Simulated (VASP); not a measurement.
# TaN (Fm-3m) in VASP: notebook

TaN is run at these levels: PBEsol; tasks: single point.

Program: VASP 6.6.1. These are calculated values, not measurements. Logs are shortened: lines on timing, memory, paths and dates and some standing lists are left out, and cuts for length are marked.

### 1 The cell of the first run

The structure is cubic, space group Fm-3m (No. 225). Conventional cell: a = 4.441 Å, b = 4.441 Å, c = 4.441 Å, α = 90.00°, β = 90.00°, γ = 90.00°. Ta (site symmetry m-3m) has 6 N at 2.22 Å within 2.9 Å. N (site symmetry m-3m) has 6 Ta at 2.22 Å within 2.9 Å.

### 2 Single point, PBEsol

INCAR reads:

```
ALGO     = Normal         # electronic algorithm
EDIFF    = 1E-6           # SCF threshold, eV
ENCUT    = 600            # plane-wave cutoff, eV
GGA      = PS             # functional
GGA_COMPAT= F            
ISIF     = 2              # what is computed and relaxed
ISMEAR   = 0              # smearing method
LASPH    = T              # aspherical terms in the spheres
LCHARG   = F              # write CHGCAR
LREAL    = F              # projectors in reciprocal space
LWAVE    = F              # write WAVECAR
NBANDS   = 15             # bands
NELM     = 120            # most SCF steps
PREC     = Accurate       # precision mode
SIGMA    = 0.1            # smearing width, eV
```

KPOINTS reads:

```
k-points
0
Gamma
  8 8 8
```

POSCAR reads:

```
TaN
1.0
    0.0000000000      2.2203990515      2.2203990515
    2.2203990515      0.0000000000      2.2203990515
    2.2203990515      2.2203990515      0.0000000000
Ta N
1 1
Direct
    0.0000000000      0.0000000000      0.0000000000
    0.5000000000      0.5000000000      0.5000000000
```

Potentials or basis: VASP PAW PBE potentials, release 64 (Ta_pv, N).

Run with:

```console
$ cat potpaw_PBE.64/Ta_pv/POTCAR potpaw_PBE.64/N/POTCAR > POTCAR
$ mpirun -np 1 vasp_std > vasp.out
```

OUTCAR:

```text
EDIFF = 1E-6
   ENCUT = 600
   GGA = PS
   ISIF = 2
   ISMEAR = 0
   LASPH = T
   LREAL = F
   NELM = 120
   PREC = Accurate

 ion  position               nearest neighbor table
   1  0.000  0.000  0.000-   2 2.22   2 2.22   2 2.22   2 2.22   2 2.22   2 2.22
   2  0.500  0.500  0.500-   1 2.22   1 2.22   1 2.22   1 2.22   1 2.22   1 2.22

  LATTYP: Found a face centered cubic cell.
 ALAT       =     4.4407981030

  Lattice vectors:

 A1 = (   0.0000000000,   2.2203990515,   2.2203990515)
 A2 = (   2.2203990515,   0.0000000000,   2.2203990515)
 A3 = (   2.2203990515,   2.2203990515,   0.0000000000)

Analysis of symmetry for initial positions (statically):
=====================================================================
 Subroutine PRICEL returns:
 Original cell was already a primitive cell.

 Routine SETGRP: Setting up the symmetry group for a
 face centered cubic supercell.

 Subroutine GETGRP returns: Found 48 space group operations
 (whereof 48 operations were pure point group operations)
 out of a pool of 48 trial point group operations.

The static configuration has the point symmetry O_h .

Analysis of symmetry for dynamics (positions and initial velocities):
=====================================================================
 Subroutine PRICEL returns:
 Original cell was already a primitive cell.

 Routine SETGRP: Setting up the symmetry group for a
 face centered cubic supercell.

 Subroutine GETGRP returns: Found 48 space group operations
 (whereof 48 operations were pure point group operations)
 out of a pool of 48 trial point group operations.

The dynamic configuration has the point symmetry O_h .

 Subroutine INISYM returns: Found 48 space group operations
 (whereof 48 operations are pure point group operations),
 and found     1 'primitive' translations

----------------------------------------------------------------------------------------

                                     Primitive cell

  volume of cell :      21.8939

  direct lattice vectors                    reciprocal lattice vectors
     0.000000000  2.220399051  2.220399051    -0.225184748  0.225184748  0.225184748
     2.220399051  0.000000000  2.220399051     0.225184748 -0.225184748  0.225184748
     2.220399051  2.220399051  0.000000000     0.225184748  0.225184748 -0.225184748

  length of vectors
     3.140118453  3.140118453  3.140118453     0.390031424  0.390031424  0.390031424

  position of ions in fractional coordinates (direct lattice)
     0.000000000  0.000000000  0.000000000
     0.500000000  0.500000000  0.500000000

  ion indices of the primitive-cell ions
   primitive index   ion index
                 1           1
                 2           2

----------------------------------------------------------------------------------------

 KPOINTS: k-points

Automatic generation of k-mesh.
 Grid dimensions read from file:
 generate k-points for:    8    8    8

 Generating k-lattice:

  Cartesian coordinates                     Fractional coordinates (reciprocal lattice)
    -0.028148093  0.028148093  0.028148093     0.125000000  0.000000000  0.000000000
     0.028148093 -0.028148093  0.028148093     0.000000000  0.125000000  0.000000000
     0.028148093  0.028148093 -0.028148093     0.000000000  0.000000000  0.125000000

  Length of vectors
     0.048753928  0.048753928  0.048753928

  Shift w.r.t. Gamma in fractional coordinates (k-lattice)
     0.000000000  0.000000000  0.000000000

 Subroutine IBZKPT returns following result:
 ===========================================

 Found     29 irreducible k-points:

 Following reciprocal coordinates:
            Coordinates               Weight
  0.000000  0.000000  0.000000      1.000000
  0.125000  0.000000  0.000000      8.000000
  0.250000  0.000000  0.000000      8.000000
  0.375000  0.000000  0.000000      8.000000
  0.500000  0.000000  0.000000      4.000000
  0.125000  0.125000  0.000000      6.000000
[... 16 lines left out ...]
  0.500000  0.250000  0.125000     48.000000
 -0.375000  0.250000  0.125000     24.000000
 [... further k-points ...]
   k-points           NKPTS =     29   k-points in BZ     NKDIM =     29   number of bands    NBANDS=     15
   number of dos      NEDOS =    301   number of ions     NIONS =      2
   total plane-waves  NPLWV =  21952
   dimension x,y,z NGX =    28 NGY =   28 NGZ =   28
   dimension x,y,z NGXF=    56 NGYF=   56 NGZF=   56
   ions per type =               1   1
   NGX,Y,Z   is equivalent  to a cutoff of  14.82, 14.82, 14.82 a.u.
   NGXF,Y,Z  is equivalent  to a cutoff of  29.65, 29.65, 29.65 a.u.
 SYSTEM =  unknown system
   PREC   = accura    normal or accurate (medium, high low for compatibility)
   ISTART =      0    job   : 0-new  1-cont  2-samecut
   ICHARG =      2    charge: 1-file 2-atom 10-const
   ISPIN  =      1    spin polarized calculation?
   LNONCOLLINEAR =      F non collinear calculations
   LSORBIT =      F    spin-orbit coupling
   LASPH  =      T    aspherical Exc in radial PAW
   ENCUT  =  600.0 eV  44.10 Ry    6.64 a.u.   6.27  6.27  6.27*2*pi/ulx,y,z
   NELM   =    120;   NELMIN=  2; NELMDL= -5     # of ELM steps
   EDIFF  = 0.1E-05   stopping-criterion for ELM
   LREAL  =      F    real-space projection
   EDIFFG = 0.1E-04   stopping-criterion for IOM
   NSW    =      0    number of steps for IOM
   IBRION =     -1    ionic relax: 0-MD 1-quasi-New 2-CG
   NFREE  =      0    steps in history (QN), initial steepest desc. (CG)
   ISIF   =      2    stress and relaxation
   ISYM   =      2    0-nonsym 1-usesym 2-fastsym
   POTIM  = 0.5000    time-step for ionic-motion
   TEBEG  =    0.0;   TEEND  =   0.0 temperature during run
   PSTRESS=    0.0 pullay stress
   NELECT =      16.0000    total number of electrons
   NUPDOWN=      -1.0000    fix difference up-down
   EMIN   =  10.00;   EMAX   =-10.00  energy-range for DOS
   EFERMI =   0.00;   METHOD = LEGACY
   ISMEAR =     0;   SIGMA  =   0.10  broadening in eV -4-tet -1-fermi 0-gaus
   EFERMI_NEDOS =   21; number of points for ismear=-14 and -15
   IALGO  =     38    algorithm
   IMIX   =      4    mixing-type and parameters
     AMIX     =   0.40;   BMIX     =  1.00
     AMIX_MAG =   1.60;   BMIX_MAG =  1.00
  volume/ion in A,a.u.               =      10.95        73.87
  Fermi-wavevector in a.u.,A,eV,Ry     =   1.474599  2.786587 29.585063  2.174441
  Thomas-Fermi vector in A             =   2.589350
   LORBIT       =      0    0 simple, 1 ext, 2 COOP (PROOUT), +10 PAW based schemes
   GGA     = PS    functional components
   LHFCALC =     F    Hartree Fock is set to
   AEXX    =    0.0000 exact exchange contribution
   IVDW    =     0    specifies the selected vdW correction
   LEPSILON=     F    determine dielectric tensor
   LRPA    =     F    only Hartree local field effects (RPA)
 non-spin polarized calculation
 Gauss-broadening in eV      SIGMA  =   0.10
  energy-cutoff  :      600.00
  volume of cell :       21.89
 maximum number of plane-waves:       745
 NGX is ok and might be reduce to    28
   NGX = 13   NGY = 13   NGZ = 13

 number of electron      15.9999999 magnetization

 Free energy of the ion-electron system (eV)
  ---------------------------------------------------
  ext. energy  EPLUGINS =         0.00000000
  ---------------------------------------------------
  free energy    TOTEN  =       -23.15282396 eV

  energy without entropy =      -23.14924259  energy(sigma->0) =      -23.15103327

 E-fermi :   9.1000     XC(G=0): -13.4276

 val. band max:        9.0714738917   @ k =   0.0000   0.0000   0.0000
 cond. band min:       9.2451613991   @ k =   0.5000   0.1250   0.0000
 fundamental gap:      0.1736875074
 Fermi energy:         9.0999616199

 k-point     1 :       0.0000    0.0000    0.0000
  band No.  band energies     occupation
      1     -26.7053      2.00000
      2     -26.7053      2.00000
      3     -26.7053      2.00000
      4      -9.5150      2.00000
      5       5.3415      2.00000
      6       5.3415      2.00000
      7       5.3415      2.00000
      8       7.0021      2.00000
      9       7.0021      2.00000
     10       7.0021      2.00000
     11       9.0715      1.31296
     12       9.0715      1.31296
     13      10.3436      0.00000
     14      18.4097      0.00000
     15      21.3577      0.00000

 k-point     2 :       0.1250    0.0000    0.0000
  band No.  band energies     occupation
      1     -26.8256      2.00000
      2     -26.7166      2.00000
      3     -26.7166      2.00000
      4      -9.1614      2.00000
      5       3.8030      2.00000
      6       4.3182      2.00000
      7       4.3182      2.00000
      8       7.5115      2.00000
      9       7.5115      2.00000
     10       7.5433      2.00000
     11      10.3823      0.00000
     12      10.3823      0.00000
     13      11.3908      0.00000
     14      19.4803      0.00000
     15      21.3568      0.00000

 k-point     3 :       0.2500    0.0000    0.0000
  band No.  band energies     occupation
      1     -27.1047      2.00000
      2     -26.7436      2.00000
      3     -26.7436      2.00000
      4      -8.2450      2.00000
      5       1.5411      2.00000
      6       2.9296      2.00000
      7       2.9296      2.00000
      8       8.2873      2.00000
      9       8.6616      2.00000
     10       8.6616      2.00000
     11      12.8117      0.00000
     12      12.8117      0.00000
     13      13.2050      0.00000
     14      21.1793      0.00000
     15      21.3909      0.00000

 k-point     4 :       0.3750    0.0000    0.0000
  band No.  band energies     occupation
      1     -27.3696      2.00000
      2     -26.7705      2.00000
      3     -26.7705      2.00000
      4      -7.1627      2.00000
      5      -0.3165      2.00000
      6       1.9989      2.00000
      7       1.9989      2.00000
      8       9.6099      0.00000
      9      10.1028      0.00000
     10      10.1028      0.00000
     11      13.7847      0.00000
     12      15.1361      0.00000
     13      15.1361      0.00000
     14      20.3573      0.00000
     15      21.3938      0.00000
[... 307 lines left out ...]
 k-point    22 :       0.3750    0.2500    0.1250
  band No.  band energies     occupation
      1     -27.1576      2.00000
      2     -26.8842      2.00000
      3     -26.7855      2.00000
      4      -7.9062      2.00000
      5       0.8052      2.00000
      6       2.8472      2.00000
      7       3.2019      2.00000
      8       6.9187      2.00000
      9      10.2782      0.00000
     10      10.5912      0.00000
     11      11.0778      0.00000
     12      13.2048      0.00000
     13      16.2506      0.00000
     14      21.2710      0.00000
     15      21.7103      0.00000

 k-point    23 :       0.5000    0.2500    0.1250
  band No.  band energies     occupation
      1     -27.2967      2.00000
      2     -26.9572      2.00000
      3     -26.8243      2.00000
      4      -7.3705      2.00000
      5       0.2887      2.00000
      6       2.1669      2.00000
      7       2.5880      2.00000
      8       7.9404      2.00000
      9      10.8928      0.00000
     10      11.1077      0.00000
     11      12.5038      0.00000
     12      14.9158      0.00000
     13      16.9714      0.00000
     14      19.3456      0.00000
     15      21.3786      0.00000

 k-point    24 :      -0.3750    0.2500    0.1250
  band No.  band energies     occupation
      1     -27.3564      2.00000
      2     -26.9768      2.00000
      3     -26.8475      2.00000
      4      -7.1453      2.00000
      5       0.0696      2.00000
      6       2.1046      2.00000
      7       2.2031      2.00000
      8       9.2490      0.03500
      9       9.6839      0.00000
     10      11.5593      0.00000
     11      13.9616      0.00000
     12      15.1348      0.00000
     13      17.2127      0.00000
     14      18.8722      0.00000
     15      21.3752      0.00000

 [... further k-points ...]
[... 5 lines left out ...]
  --------------------------------------------------------------------------------------
  -------------------------------------------------------------------------------------
  Total       -1.8467003     -1.8467003     -1.8467003      0.0000000     -0.0000000      0.0000000
  in kB     -135.1399960   -135.1399960   -135.1399960      0.0000000     -0.0000000      0.0000000
  external PRESSURE =    -135.1399960 kB  Pullay stress =       0.0000000 kB

 VOLUME and BASIS-vectors are now :
 -----------------------------------------------------------------------------
  energy-cutoff  :      600.00
  volume of cell :       21.89
      direct lattice vectors                 reciprocal lattice vectors
     0.000000000  2.220399051  2.220399051    -0.225184748  0.225184748  0.225184748
     2.220399051  0.000000000  2.220399051     0.225184748 -0.225184748  0.225184748
     2.220399051  2.220399051  0.000000000     0.225184748  0.225184748 -0.225184748

 POSITION                                       TOTAL-FORCE (eV/Angst)
 -----------------------------------------------------------------------------------
      0.00000      0.00000      0.00000         0.000000      0.000000      0.000000
      2.22040      2.22040      2.22040        -0.000000     -0.000000     -0.000000
 -----------------------------------------------------------------------------------
    total drift:                                0.000000      0.000000      0.000000

  FREE ENERGIE OF THE ION-ELECTRON SYSTEM (eV)
  ---------------------------------------------------
  free  energy   TOTEN  =       -23.1528239564 eV

  energy  without entropy=      -23.1492425917  energy(sigma->0) =      -23.15103327
```

Wall time 23 s (1 thread of Intel Xeon 8259CL, shared host); peak memory 0.16 GiB.

Results:

| Property | Result |
| --- | --- |
| Free energy | -23.1528 eV |
| Pressure | -13.5 GPa |
| Band gap on the k mesh | zero (band 8 reaches 10.87 eV, above the bottom of band 9 at 7.00 eV) |

Caveat: the PAW data sets were made with another functional, which shifts forces and pressure a little; spin-orbit coupling is left out, which moves the levels of the heavy elements.

### 3 Single point, PBEsol

This run uses another cell than the first one, of 10.48 Å³/atom, 0.958 times its volume.

INCAR reads:

```
SYSTEM = TaN
PREC = Accurate ; ENCUT = 600
EDIFF = 1E-6 ; ISMEAR = 0
SIGMA = 0.1 ; LREAL = .False.
LASPH = .True. ; NELM = 120
ALGO = Normal ; ISIF = 2
LWAVE = .False. ; LCHARG = .False.
GGA = PS ; NBANDS = 15
GGA_COMPAT = .False.
```

KPOINTS reads:

```
regular mesh
0
Gamma
  8 8 8
  0 0 0
```

POSCAR reads:

```
TaN
1.0
    0.0000000000      2.1886554857      2.1886554857
    2.1886554857      0.0000000000      2.1886554857
    2.1886554857      2.1886554857      0.0000000000
Ta N
1 1
Direct
    0.0000000000      0.0000000000      0.0000000000
    0.5000000000      0.5000000000      0.5000000000
```

Potentials or basis: VASP PAW PBE potentials, release 64 (Ta_pv, N).

Run with:

```console
$ cat potpaw_PBE.64/Ta_pv/POTCAR potpaw_PBE.64/N/POTCAR > POTCAR
$ mpirun -np 1 vasp_std > vasp.out
```

Wall time 22 s (1 thread of Intel Xeon 8259CL, shared host); peak memory 0.16 GiB.

It converged, with:

```
Free energy            : -23.1901 eV
Pressure               : 0.7 GPa
Band gap on the k mesh : zero (band 8 reaches 11.49 eV, above the bottom of band 9 at 7.37 eV)
```

Levels at points of the mesh, in eV from the Fermi level:
```
           k point  band 6  band 7  band 8  band 9  band 10  band 11
(0.00, 0.00, 0.00)   -3.88   -3.88   -2.22   -2.22    -2.22    -0.02
(0.50, 0.00, 0.00)   -7.74   -7.74    1.90    1.90     2.00     3.80
(0.50, 0.50, 0.00)   -5.65   -4.70   -4.70    2.09     3.60     3.60
```

Caveat: the PAW data sets were made with another functional, which shifts forces and pressure a little; spin-orbit coupling is left out, which moves the levels of the heavy elements.
